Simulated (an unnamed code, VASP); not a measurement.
# Two plane-wave programs on CrO2

```
Cr O
1.0
     1.47370    0.85084    4.38062
    -1.47370    0.85084    4.38062
     0.00000   -1.70168    4.38062
Cr O
1 2
Direct
  0.00000 0.00000 0.00000
  0.26257 0.26257 0.26257
  0.73743 0.73743 0.73743
```

Alike in both runs: functional PBE; dispersion D3(BJ); k mesh 6 × 6 × 6; occupations gaussian, width 0.1 eV; collinear spin; Hubbard terms Cr d U = 3.7 eV.

The unnamed code relaxed the structure, and its values are those at the end. VASP's run is a single point on that final structure, the one shown.

|  | VASP | unnamed code |
| --- | --- | --- |
| version | VASP 6.6.1 | unnamed code |
| potentials or method | VASP PAW PBE potentials, release 64 (Cr_pv, O), cutoff 520 eV | scalar-relativistic, plane waves, PAW |
| valence electrons in the cell | 24 | 26 |

The unnamed code gave:

```
gap on the k mesh at the Fermi level (eV)                     : none
pressure (GPa)                                                : 0.0
rms of the force components (eV/Å)                            : 0.002
net moment per atom (μB)                                      : 0.67
size of the moment on the site where the two differ most (μB) : 2.12
```

Q: Which values does VASP return?

A: gap on the k mesh at the Fermi level (eV): none; pressure (GPa): 1.7; rms of the force components (eV/Å): 0.076; net moment per atom (μB): 0.67; size of the moment on the site where the two differ most (μB): 2.49.

Site moments also hang on the region over which each program counts them. The programs project onto different local orbitals, so the same U acts differently, and such runs can settle in different states. A gap of «none» marks a metal or a gap that the smearing closes. VASP's potentials hold 24 valence electrons a cell and the unnamed code's 26, so a difference there can come from the potentials and not from the codes. The unnamed code's warnings: filled band counts differ across k points.

The k mesh is coarse, so the values compare programs but aren't converged.

Cost of the runs:

- unnamed code: 30 s of wall time on 2 threads of an Arm Neoverse V1, started by `dft run input.yaml --threads 2 --pin off --max-ram 5120MiB --backend cpu --events-out ev --progress --plain --runs-dir out`.

Each run was timed once on a shared host, so it is rough. The unnamed code's time covers its whole relaxation, of 10 steps. The unnamed code was a development build.
